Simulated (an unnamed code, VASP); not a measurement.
## KBr: VASP beside the unnamed code

The input INCAR:

```
SYSTEM = KBr
ALGO = Normal ; EDIFF = 1E-6
ENCUT = 520 ; GGA = PE
ISIF = 2 ; ISMEAR = 0
LASPH = .TRUE. ; LCHARG = .FALSE.
LREAL = .FALSE. ; LWAVE = .FALSE.
NBANDS = 15 ; NELM = 80
PREC = Accurate ; SIGMA = 0.05
```

Contents of KPOINTS:

```
k-points
0
G
  6 6 6
  0 0 0
```

Contents of POSCAR:

```
KBr
1.0
    0.0000000000      2.9632500000      3.2925000000
    2.9632500000      0.0000000000      3.2925000000
    2.9632500000      2.9632500000      0.0000000000
K Br
1 1
Direct
    0.0000000000      0.0000000000      0.0000000000
    0.5000000000      0.5000000000      0.5000000000
```

Input for the unnamed code:

```yaml
crystal:
  lattice:
    - [0.0, 2.96325, 3.2925]
    - [2.96325, 0.0, 3.2925]
    - [2.96325, 2.96325, 0.0]
  atoms:
    - { symbol: K, position: [0.0, 0.0, 0.0] }
    - { symbol: Br, position: [0.5, 0.5, 0.5] }
basis:
  ecutwfc: 420
kpoints:
  mp_grid: { grid: [6, 6, 6] }
hamiltonian:
  xc: pbe
scf:
  occupations: { method: gaussian, width: 0.05 }
output:
  forces: true
  stress: true
  eigenvalues: true
  write_density: true
  write_potential: true
  elf: true
  volumetric_format: npy
```

Change from the starting cell: strain -0.1000 x Voigt [1, 1, 0, 0, 0, 0], atoms carried along.

Alike in both runs: task single point; functional PBE; k mesh 6 × 6 × 6; occupations gaussian, width 0.05 eV; no spin polarisation.

```csv
,VASP,unnamed code
version,VASP 6.6.1,unnamed code
potentials or method,"VASP PAW PBE potentials, release 64 (K_sv, Br)","scalar-relativistic, plane waves, PAW"
plane-wave cutoff (eV),520,420
valence electrons in the cell,16,16
```

The unnamed code gave:

| Property | Result |
| --- | --- |
| gap on the k mesh at the Fermi level (eV) | 4.94 |
| least direct gap on the mesh (eV) | 4.94 |
| pressure (GPa) | 7.7 |
| traceless stress, the component that is largest in VASP (GPa) | -5.50 |

Task: Estimate VASP's values.

Result: gap on the k mesh at the Fermi level (eV): 4.94; least direct gap on the mesh (eV): 4.94; pressure (GPa): 7.9; traceless stress, the component that is largest in VASP (GPa): -5.58.

With one functional, cell and mesh, what is left measures potentials, basis and numerics.

Cost of the runs:

- unnamed code: 1.9 s of wall time on 1 thread (processor not recorded), started by `dft run input.yaml --threads 1 --pin off --max-ram 1228MiB --backend cpu --events-out ev --progress --plain --runs-dir out`.

Each time is that of a single run on a shared host, so it is rough. A run may also have computed things that aren't shown. The unnamed code was a development build.
